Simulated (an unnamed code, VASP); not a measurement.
# One calculation of MgZn2O3, two programs

File POSCAR:

```
MgZn2O3
1.0
    3.0057061982      0.0000000000      0.0000000000
   -1.5028530991      2.6030179240      0.0000000000
    0.0000000000      0.0000000000      7.3429055970
Mg Zn O
1 2 3
Direct
    0.0000000000      0.0000000000      0.0000000000
    0.3333333333      0.6666666667      0.6682898344
    0.6666666667      0.3333333333      0.3317101656
    0.3333333333      0.6666666667      0.1613721608
    0.6666666667      0.3333333333      0.8386278392
    0.0000000000      0.0000000000      0.5000000000
```

Contents of INCAR.step1:

```
ALGO = Normal
EDIFF = 1E-5
ENCUT = 520
GGA = PE
ISIF = 2
ISMEAR = 0
KPAR = 4
LASPH = True
LCHARG = False
LREAL = False
LWAVE = True
NBANDS = 31
NELM = 80
PREC = Accurate
SIGMA = 0.01
```

INCAR.step2

```
ALGO = Normal
EDIFF = 1E-6
ENCUT = 520
GGA = PE
HFSCREEN = 0.2079
ISIF = 2
ISMEAR = 0
ISTART = 1
KPAR = 4
LASPH = True
LCHARG = False
LHFCALC = True
LREAL = False
LWAVE = False
NBANDS = 31
NELM = 80
PREC = Accurate
PRECFOCK = Fast
SIGMA = 0.01
```

Contents of KPOINTS:

```
k-points
0
Gamma
  6 6 2
```

Input for the unnamed code:

```yaml
crystal:
  lattice:
    - [3.0057061982, 0.0, 0.0]
    - [-1.5028530991, 2.603017924, 0.0]
    - [0.0, 0.0, 7.342905597]
  atoms:
    - { symbol: Mg, position: [0.0, 0.0, 0.0] }
    - { symbol: Zn, position: [0.3333333333, 0.6666666667, 0.6682898344] }
    - { symbol: Zn, position: [0.6666666667, 0.3333333333, 0.3317101656] }
    - { symbol: O, position: [0.3333333333, 0.6666666667, 0.1613721608] }
    - { symbol: O, position: [0.6666666667, 0.3333333333, 0.8386278392] }
    - { symbol: O, position: [0.0, 0.0, 0.5] }
kpoints:
  mp_grid: { grid: [6, 6, 2] }
  band_path:
    path:
      - [0.0, 0.0, 0.0]
      - [0.5, 0.0, 0.0]
      - [0.3333333333, 0.3333333333, 0.0]
      - [0.0, 0.0, 0.5]
      - [0.5, 0.0, 0.5]
      - [0.3333333333, 0.3333333333, 0.5]
    npoints: 1
hamiltonian:
  xc: hse06
scf:
  occupations: { method: fixed }
  n_extra_bands: 5
output:
  forces: true
  stress: true
  eigenvalues: true
```

Alike in both runs: task single point; functional HSE06; k mesh 6 × 6 × 2; no spin polarisation.

|  | VASP | unnamed code |
| --- | --- | --- |
| version | VASP 6.6.1 | unnamed code |
| potentials or method | VASP PAW PBE potentials, release 64 (Mg, Zn, O) | plane waves, PAW |
| plane-wave cutoff (eV) | 520 | 420 |
| occupations | gaussian, width 0.01 eV | fixed |
| valence electrons in the cell | 44 | 52 |

VASP gave:

```
gap on the k mesh at the Fermi level (eV) : 3.70
pressure (GPa)                            : 1.4
rms of the force components (eV/Å)        : 0.029
```

Question: Which values does the unnamed code return?

Answer: gap on the k mesh at the Fermi level (eV): 3.76; pressure (GPa): 0.5; rms of the force components (eV/Å): 0.010.

Atom by atom the forces differ by 0.025 eV/Å (rms over components). VASP's potentials hold 44 valence electrons a cell and the unnamed code's 52, so a difference there can come from the potentials and not from the codes. The unnamed code's warnings: stress exchange threshold loose, stress scf threshold loose.

The k mesh is coarse, so the values compare programs but aren't converged.

How long it took:

|  | unnamed code | VASP |
| --- | --- | --- |
| wall time | 60 s | not given |
| run on | 4 threads | 4 cores (one MPI rank each) |
| processor | Arm Neoverse N1 | virtual AMD Turin |
| launch command | `dft run input.yaml --threads 4 --pin off --max-ram 4608MiB --backend cpu --events-out ev --progress --plain --runs-dir out` | `mpirun -np 4 vasp_std > vasp.out` |

Each run was timed once on a host shared with other jobs, which can slow it. A time includes anything else that the run computed. The unnamed code was a development build. These times show the scale of the cost.
